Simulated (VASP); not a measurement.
# RaS (Pm-3m) in VASP: a series of runs

The runs below take RaS through single point, with LDA, PBE.

All numbers are computed with VASP 6.6.1; they aren't measurements. Logs are shortened: lines on timing, memory, paths and dates and some standing lists are left out, and cuts for length are marked.

## 1. The cell of the first run

Symmetry: Pm-3m, No. 221, cubic system. Conventional cell: a = 3.941 Å, b = 3.941 Å, c = 3.941 Å, α = 90.00°, β = 90.00°, γ = 90.00°. Within 4.5 Å of Ra (site symmetry m-3m) lie 8 S at 3.41 Å and 6 Ra at 3.94 Å. Within 4.5 Å of S (site symmetry m-3m) lie 8 Ra at 3.41 Å and 6 S at 3.94 Å.

## 2. Single point, LDA

INCAR

```
SYSTEM = RaS
ALGO = Normal ; EDIFF = 1E-6
ENCUT = 500 ; GGA = CA
GGA_COMPAT = .FALSE. ; ISIF = 2
ISMEAR = 0 ; LASPH = .TRUE.
LCHARG = .FALSE. ; LREAL = .FALSE.
LWAVE = .FALSE. ; NBANDS = 15
NELM = 120 ; PREC = Accurate
SIGMA = 0.05
```

KPOINTS

```
k-points
0
G
  6 6 6
  0 0 0
```

POSCAR

```
RaS
1.0
    3.9407398938      0.0000000000      0.0000000000
    0.0000000000      3.9407398938      0.0000000000
    0.0000000000      0.0000000000      3.9407398938
Ra S
1 1
Direct
    0.0000000000      0.0000000000      0.0000000000
    0.5000000000      0.5000000000      0.5000000000
```

Potentials or basis: VASP PAW LDA potentials, release 64 (Ra_sv, S).

On the command line:

```bash
$ cat potpaw_LDA.64/Ra_sv/POTCAR potpaw_LDA.64/S/POTCAR > POTCAR
$ mpirun -np 1 vasp_std > vasp.out
```

OUTCAR:

```text
SYSTEM = RaS
   EDIFF = 1E-6
   ENCUT = 500
   GGA = CA
   ISIF = 2
   ISMEAR = 0
   LASPH = .TRUE.
   LREAL = .FALSE.
   NELM = 120
   PREC = Accurate

 ion  position               nearest neighbor table
   1  0.000  0.000  0.000-
   2  0.500  0.500  0.500-

  LATTYP: Found a simple cubic cell.
 ALAT       =     3.9407398938

  Lattice vectors:

 A1 = (   3.9407398938,   0.0000000000,   0.0000000000)
 A2 = (   0.0000000000,   3.9407398938,   0.0000000000)
 A3 = (   0.0000000000,   0.0000000000,   3.9407398938)

Analysis of symmetry for initial positions (statically):
=====================================================================
 Subroutine PRICEL returns:
 Original cell was already a primitive cell.

 Routine SETGRP: Setting up the symmetry group for a
 simple cubic supercell.

 Subroutine GETGRP returns: Found 48 space group operations
 (whereof 48 operations were pure point group operations)
 out of a pool of 48 trial point group operations.

The static configuration has the point symmetry O_h .

Analysis of symmetry for dynamics (positions and initial velocities):
=====================================================================
 Subroutine PRICEL returns:
 Original cell was already a primitive cell.

 Routine SETGRP: Setting up the symmetry group for a
 simple cubic supercell.

 Subroutine GETGRP returns: Found 48 space group operations
 (whereof 48 operations were pure point group operations)
 out of a pool of 48 trial point group operations.

The dynamic configuration has the point symmetry O_h .

 Subroutine INISYM returns: Found 48 space group operations
 (whereof 48 operations are pure point group operations),
 and found     1 'primitive' translations

----------------------------------------------------------------------------------------

                                     Primitive cell

  volume of cell :      61.1974

  direct lattice vectors                    reciprocal lattice vectors
     3.940739894  0.000000000  0.000000000     0.253759453  0.000000000  0.000000000
     0.000000000  3.940739894  0.000000000     0.000000000  0.253759453  0.000000000
     0.000000000  0.000000000  3.940739894     0.000000000  0.000000000  0.253759453

  length of vectors
     3.940739894  3.940739894  3.940739894     0.253759453  0.253759453  0.253759453

  position of ions in fractional coordinates (direct lattice)
     0.000000000  0.000000000  0.000000000
     0.500000000  0.500000000  0.500000000
[... 76 lines left out ...]
   IBRION =     -1    ionic relax: 0-MD 1-quasi-New 2-CG
   NFREE  =      0    steps in history (QN), initial steepest desc. (CG)
   ISIF   =      2    stress and relaxation
   ISYM   =      2    0-nonsym 1-usesym 2-fastsym
   POTIM  = 0.5000    time-step for ionic-motion
   TEBEG  =    0.0;   TEEND  =   0.0 temperature during run
   PSTRESS=    0.0 pullay stress
   NELECT =      16.0000    total number of electrons
   NUPDOWN=      -1.0000    fix difference up-down
   EMIN   =  10.00;   EMAX   =-10.00  energy-range for DOS
[... 5 lines left out ...]
     AMIX     =   0.40;   BMIX     =  1.00
     AMIX_MAG =   1.60;   BMIX_MAG =  1.00
  volume/ion in A,a.u.               =      30.60       206.49
  Fermi-wavevector in a.u.,A,eV,Ry     =   1.046816  1.978196 14.909590  1.095824
  Thomas-Fermi vector in A             =   2.181670
   LORBIT       =      0    0 simple, 1 ext, 2 COOP (PROOUT), +10 PAW based schemes
   GGA     = CA    functional components
   LHFCALC =     F    Hartree Fock is set to
   AEXX    =    0.0000 exact exchange contribution
   IVDW    =     0    specifies the selected vdW correction
   LEPSILON=     F    determine dielectric tensor
   LRPA    =     F    only Hartree local field effects (RPA)
 non-spin polarized calculation
 Gauss-broadening in eV      SIGMA  =   0.05
  energy-cutoff  :      500.00
  volume of cell :       61.20
 maximum number of plane-waves:      1596
 NGX is ok and might be reduce to    30
   NGX = 15   NGY = 15   NGZ = 15

 number of electron      16.0000002 magnetization

 Free energy of the ion-electron system (eV)
  ---------------------------------------------------
  ext. energy  EPLUGINS =         0.00000000
  ---------------------------------------------------
  free energy    TOTEN  =       -10.09778074 eV

  energy without entropy =      -10.09778074  energy(sigma->0) =      -10.09778074

 E-fermi :   3.8983     XC(G=0):  -9.8138

 val. band max:        3.6198371294   @ k =   0.0000   0.0000   0.0000
 cond. band min:       5.3350935238   @ k =   0.0000   0.0000   0.0000
 fundamental gap:      1.7152563944
 Fermi energy:         3.8983186170

 k-point     1 :       0.0000    0.0000    0.0000
  band No.  band energies     occupation
      1     -25.1668      2.00000
      2      -7.1674      2.00000
      3      -6.5414      2.00000
      4      -6.5414      2.00000
      5      -6.5414      2.00000
      6       3.6198      2.00000
      7       3.6198      2.00000
      8       3.6198      2.00000
      9       5.3351      0.00000
     10       5.3351      0.00000
     11       6.3957      0.00000
     12      11.1479      0.00000
     13      11.1479      0.00000
     14      11.1479      0.00000
[... 329 lines left out ...]
      2      -7.3352      2.00000
      3      -7.3352      2.00000
      4      -7.3352      2.00000
      5      -6.4500      2.00000
      6       1.1306      2.00000
      7       1.1306      2.00000
      8       1.1306      2.00000
      9      11.3560      0.00000
     10      11.3560      0.00000
     11      11.3560      0.00000
     12      11.4433      0.00000
     13      11.4433      0.00000
     14      11.4433      0.00000
     15      13.4125      0.00000

------------------------ aborting loop because EDIFF is reached ----------------------------------------

  FORCE on cell =-STRESS in cart. coord.  units (eV):
  Direction    XX          YY          ZZ          XY          YZ          ZX
  --------------------------------------------------------------------------------------
  -------------------------------------------------------------------------------------
  Total       -1.3713023     -1.3713023     -1.3713023      0.0000000      0.0000000      0.0000000
  in kB      -35.9013242    -35.9013242    -35.9013242      0.0000000      0.0000000      0.0000000
  external PRESSURE =     -35.9013242 kB  Pullay stress =       0.0000000 kB

 VOLUME and BASIS-vectors are now :
 -----------------------------------------------------------------------------
  energy-cutoff  :      500.00
  volume of cell :       61.20
      direct lattice vectors                 reciprocal lattice vectors
     3.940739894  0.000000000  0.000000000     0.253759453  0.000000000  0.000000000
     0.000000000  3.940739894  0.000000000     0.000000000  0.253759453  0.000000000
     0.000000000  0.000000000  3.940739894     0.000000000  0.000000000  0.253759453

 POSITION                                       TOTAL-FORCE (eV/Angst)
 -----------------------------------------------------------------------------------
      0.00000      0.00000      0.00000         0.000000      0.000000      0.000000
      1.97037      1.97037      1.97037         0.000000      0.000000      0.000000
 -----------------------------------------------------------------------------------
    total drift:                                0.000000     -0.000000     -0.000000

  FREE ENERGIE OF THE ION-ELECTRON SYSTEM (eV)
  ---------------------------------------------------
  free  energy   TOTEN  =       -10.0977807394 eV

  energy  without entropy=      -10.0977807394  energy(sigma->0) =      -10.09778074
```

stdout:

```text
POSCAR found type information on POSCAR RaS
 POSCAR found :  2 types and       2 ions
 scaLAPACK will be used
 LDA part: xc-table for (Slater(with rela. corr.)+CA(PZ))
 , standard interpolation
 POSCAR, INCAR and KPOINTS ok, starting setup
 FFT: planning ... GRIDC
 FFT: planning ... GRID_SOFT
 FFT: planning ... GRID
 WAVECAR not read
 entering main loop
```

Wall time 11 s (1 thread of Intel Xeon Platinum 8488C (Sapphire Rapids), shared host); peak memory 0.16 GiB.

Results:

| Quantity | Value |
| --- | --- |
| Free energy | -10.0978 eV |
| Pressure | -3.6 GPa |
| Band gap on the k mesh | 1.72 eV |

Levels at points of the mesh, in eV from the valence-band top:
```tsv
k point	band 4	band 5	band 6	band 7	band 8	band 9	band 10	band 11	band 12	band 13
(0.00, 0.00, 0.00)	-10.16	-10.16	0.00	0.00	0.00	1.72	1.72	2.78	7.53	7.53
(0.50, 0.00, 0.00)	-9.99	-9.12	-2.83	-0.58	-0.58	2.82	5.25	6.07	7.29	7.72
(0.50, 0.50, 0.00)	-10.38	-9.87	-0.98	-0.98	-0.06	2.14	3.53	4.90	4.90	8.24
(0.50, 0.50, 0.50)	-10.96	-10.07	-2.49	-2.49	-2.49	7.74	7.74	7.74	7.82	7.82
```

Caveat: the cell stands under tension; spin-orbit coupling is left out, which moves the levels of the heavy elements. A k mesh can miss the band edges.

## 3. Single point, PBE (31.45 Å³/atom)

This run uses another cell than the first one, of 31.45 Å³/atom.

INCAR

```
SYSTEM = RaS
PREC = Accurate ; ENCUT = 500
EDIFF = 1E-6 ; ISMEAR = 0
SIGMA = 0.05 ; LREAL = .False.
LASPH = .True. ; NELM = 120
ALGO = Normal ; ISIF = 2
LWAVE = .False. ; LCHARG = .False.
GGA = PE ; NBANDS = 15
GGA_COMPAT = .False.
```

KPOINTS

```
regular mesh
0
Gamma
  6 6 6
  0 0 0
```

POSCAR

```
RaS
1.0
    3.9768106443      0.0000000000      0.0000000000
    0.0000000000      3.9768106443      0.0000000000
    0.0000000000      0.0000000000      3.9768106443
Ra S
1 1
Direct
    0.0000000000      0.0000000000      0.0000000000
    0.5000000000      0.5000000000      0.5000000000
```

Potentials or basis: VASP PAW PBE potentials, release 64 (Ra_sv, S).

On the command line:

```bash
$ cat potpaw_PBE.64/Ra_sv/POTCAR potpaw_PBE.64/S/POTCAR > POTCAR
$ mpirun -np 1 vasp_std > vasp.out
```

It took 15 s on 1 thread of Intel Xeon Platinum 8488C (Sapphire Rapids), shared host; peak memory 0.18 GiB.

Results (log left out):

```
Free energy            : -8.9914 eV
Pressure               : -0.9 GPa
Band gap on the k mesh : 1.97 eV
```

Levels at points of the mesh, in eV from the valence-band top:
| k point | band 6 | band 7 | band 8 | band 9 | band 10 | band 11 |
| --- | --- | --- | --- | --- | --- | --- |
| (0.00, 0.00, 0.00) | 0.00 | 0.00 | 0.00 | 1.97 | 1.97 | 2.85 |
| (0.50, 0.00, 0.00) | -2.67 | -0.52 | -0.52 | 3.05 | 5.45 | 6.07 |
| (0.50, 0.50, 0.00) | -0.97 | -0.97 | -0.03 | 2.35 | 3.65 | 5.01 |
| (0.50, 0.50, 0.50) | -2.32 | -2.32 | -2.32 | 7.66 | 7.66 | 7.66 |

Caveat: spin-orbit coupling is left out, which moves the levels of the heavy elements.

## 4. Single point, PBE (30.72 Å³/atom)

This run uses another cell than the first one, of 30.72 Å³/atom.

INCAR

```
ALGO     = Normal         # electronic algorithm
EDIFF    = 1E-6           # SCF threshold, eV
ENCUT    = 500            # plane-wave cutoff, eV
GGA      = PE             # functional
GGA_COMPAT= False        
ISIF     = 2              # what is computed and relaxed
ISMEAR   = 0              # smearing method
LASPH    = True           # aspherical terms in the spheres
LCHARG   = False          # write CHGCAR
LREAL    = False          # projectors in reciprocal space
LWAVE    = False          # write WAVECAR
NBANDS   = 15             # bands
NELM     = 120            # most SCF steps
PREC     = Accurate       # precision mode
SIGMA    = 0.05           # smearing width, eV
```

KPOINTS

```
k-points
0
Gamma
  6 6 6
```

POSCAR

```
RaS
1.0
    3.9460082689      0.0000000000      0.0000000000
    0.0000000000      3.9460082689      0.0000000000
    0.0000000000      0.0000000000      3.9460082689
Ra S
1 1
Direct
    0.0000000000      0.0000000000      0.0000000000
    0.5000000000      0.5000000000      0.5000000000
```

On the command line:

```bash
$ cat potpaw_PBE.64/Ra_sv/POTCAR potpaw_PBE.64/S/POTCAR > POTCAR
$ mpirun -np 1 vasp_std > vasp.out
```

Run time: 18 s. Hardware: 1 thread of Intel Xeon Platinum 8488C (Sapphire Rapids), shared host; peak memory 0.19 GiB.

Results (log left out):

| Item | Value |
| --- | --- |
| Free energy | -8.9955 eV |
| Pressure | 0.0 GPa |
| Band gap on the k mesh | 1.93 eV |

Levels at points of the mesh, in eV from the valence-band top:
```tsv
k point	band 5	band 6	band 7	band 8	band 9	band 10	band 11	band 12
(0.00, 0.00, 0.00)	-10.20	0.00	0.00	0.00	1.93	1.93	2.99	7.61
(0.50, 0.00, 0.00)	-9.19	-2.74	-0.55	-0.55	3.04	5.41	6.21	7.44
(0.50, 0.50, 0.00)	-9.91	-0.98	-0.98	-0.05	2.36	3.68	5.03	5.03
(0.50, 0.50, 0.50)	-10.13	-2.42	-2.42	-2.42	7.82	7.82	7.82	7.98
```

Caveat: spin-orbit coupling is left out, which moves the levels of the heavy elements. A k mesh can miss the band edges.

## 5. Single point, PBE (33.10 Å³/atom)

This run uses another cell than the first one, of 33.10 Å³/atom.

INCAR

```
SYSTEM = RaS
ALGO = Normal
EDIFF = 1E-6
ENCUT = 500
GGA = PE
GGA_COMPAT = .False.
ISIF = 2
ISMEAR = 0
LASPH = .True.
LCHARG = .False.
LREAL = .False.
LWAVE = .False.
NBANDS = 15
NELM = 120
PREC = Accurate
SIGMA = 0.05
```

KPOINTS

```
k-points
0
Gamma
  6 6 6
  0 0 0
```

POSCAR

```
RaS
1.0
    4.0453898220      0.0000000000      0.0000000000
    0.0000000000      4.0453898220      0.0000000000
    0.0000000000      0.0000000000      4.0453898220
Ra S
1 1
Direct
    0.0000000000      0.0000000000      0.0000000000
    0.5000000000      0.5000000000      0.5000000000
```

Potentials or basis: VASP PAW PBE potentials, release 64 (Ra_sv, S).

On the command line:

```bash
$ cat potpaw_PBE.64/Ra_sv/POTCAR potpaw_PBE.64/S/POTCAR > POTCAR
$ mpirun -np 1 vasp_std > vasp.out
```

OUTCAR:

```text
SYSTEM = RaS
   EDIFF = 1E-6
   ENCUT = 500
   GGA = PE
   ISIF = 2
   ISMEAR = 0
   LASPH = .True.
   LREAL = .False.
   NELM = 120
   PREC = Accurate

 ion  position               nearest neighbor table
   1  0.000  0.000  0.000-
   2  0.500  0.500  0.500-

  LATTYP: Found a simple cubic cell.
 ALAT       =     4.0453898220

  Lattice vectors:

 A1 = (   4.0453898220,   0.0000000000,   0.0000000000)
[... 538 lines left out ...]
     15      12.9140      0.00000

------------------------ aborting loop because EDIFF is reached ----------------------------------------

  FORCE on cell =-STRESS in cart. coord.  units (eV):
  Direction    XX          YY          ZZ          XY          YZ          ZX
  --------------------------------------------------------------------------------------
  -------------------------------------------------------------------------------------
  Total       -1.1050610     -1.1050610     -1.1050610     -0.0000000     -0.0000000     -0.0000000
  in kB      -26.7433435    -26.7433435    -26.7433435     -0.0000000     -0.0000000     -0.0000000
  external PRESSURE =     -26.7433435 kB  Pullay stress =       0.0000000 kB

 VOLUME and BASIS-vectors are now :
 -----------------------------------------------------------------------------
  energy-cutoff  :      500.00
  volume of cell :       66.20
      direct lattice vectors                 reciprocal lattice vectors
     4.045389822  0.000000000  0.000000000     0.247194966  0.000000000  0.000000000
     0.000000000  4.045389822  0.000000000     0.000000000  0.247194966  0.000000000
     0.000000000  0.000000000  4.045389822     0.000000000  0.000000000  0.247194966

 POSITION                                       TOTAL-FORCE (eV/Angst)
 -----------------------------------------------------------------------------------
      0.00000      0.00000      0.00000         0.000000      0.000000      0.000000
      2.02269      2.02269      2.02269         0.000000      0.000000      0.000000
 -----------------------------------------------------------------------------------
    total drift:                                0.000000     -0.000000     -0.000000

  FREE ENERGIE OF THE ION-ELECTRON SYSTEM (eV)
  ---------------------------------------------------
  free  energy   TOTEN  =        -8.9537708816 eV

  energy  without entropy=       -8.9537708816  energy(sigma->0) =       -8.95377088
```

OSZICAR:

```text
N       E                     dE             d eps       ncg     rms          rms(c)
DAV:   1     0.104407547177E+03    0.10441E+03   -0.59558E+03   600   0.885E+02
DAV:   2    -0.467019323621E+00   -0.10487E+03   -0.97020E+02   768   0.186E+02
DAV:   3    -0.933949824033E+01   -0.88725E+01   -0.87485E+01   859   0.594E+01
DAV:   4    -0.958271719736E+01   -0.24322E+00   -0.24272E+00   884   0.119E+01
DAV:   5    -0.959328761397E+01   -0.10570E-01   -0.10570E-01   998   0.187E+00    0.760E+00
DAV:   6    -0.897266073964E+01    0.62063E+00   -0.86365E-01   740   0.501E+00    0.558E+00
DAV:   7    -0.894985029808E+01    0.22810E-01   -0.29110E-01   796   0.289E+00    0.478E+00
DAV:   8    -0.895283540901E+01   -0.29851E-02   -0.40905E-02   840   0.115E+00    0.150E+00
DAV:   9    -0.895369808696E+01   -0.86268E-03   -0.23802E-03   803   0.383E-01    0.217E-01
DAV:  10    -0.895368470448E+01    0.13382E-04   -0.27429E-04   851   0.116E-01    0.328E-01
DAV:  11    -0.895376932113E+01   -0.84617E-04   -0.22427E-04   782   0.103E-01    0.102E-01
DAV:  12    -0.895377202147E+01   -0.27003E-05   -0.17378E-05   846   0.282E-02    0.760E-02
DAV:  13    -0.895377087642E+01    0.11450E-05   -0.66821E-06   817   0.131E-02    0.309E-02
DAV:  14    -0.895377088156E+01   -0.51400E-08   -0.57766E-07   608   0.515E-03
   1 F= -.89537709E+01 E0= -.89537709E+01  d E =-.335092E-13
```

stdout:

```text
POSCAR found type information on POSCAR RaS
 POSCAR found :  2 types and       2 ions
 scaLAPACK will be used
 LDA part: xc-table for (Slater+PW92), standard interpolation
 POSCAR, INCAR and KPOINTS ok, starting setup
 FFT: planning ... GRIDC
 FFT: planning ... GRID_SOFT
 FFT: planning ... GRID
 WAVECAR not read
 entering main loop
```

It took 17 s on 1 thread of Intel Xeon Platinum 8488C (Sapphire Rapids), shared host; peak memory 0.18 GiB.

Results:

| Item | Value |
| --- | --- |
| Free energy | -8.9538 eV |
| Pressure | -2.7 GPa |
| Band gap on the k mesh | 2.04 eV (least direct gap 2.04 eV) |

Levels at points of the mesh, in eV from the valence-band top:
```
           k point  band 6  band 7  band 8  band 9  band 10  band 11
(0.00, 0.00, 0.00)   -0.01   -0.01   -0.01    2.04     2.04     2.54
(0.50, 0.00, 0.00)   -2.52   -0.45   -0.45    3.03     5.53     5.77
(0.50, 0.50, 0.00)   -0.95   -0.95    0.00    2.32     3.56     4.95
(0.50, 0.50, 0.50)   -2.14   -2.14   -2.14    7.31     7.31     7.31
```

Caveat: spin-orbit coupling is left out, which moves the levels of the heavy elements.

[end of part 1 of 2]
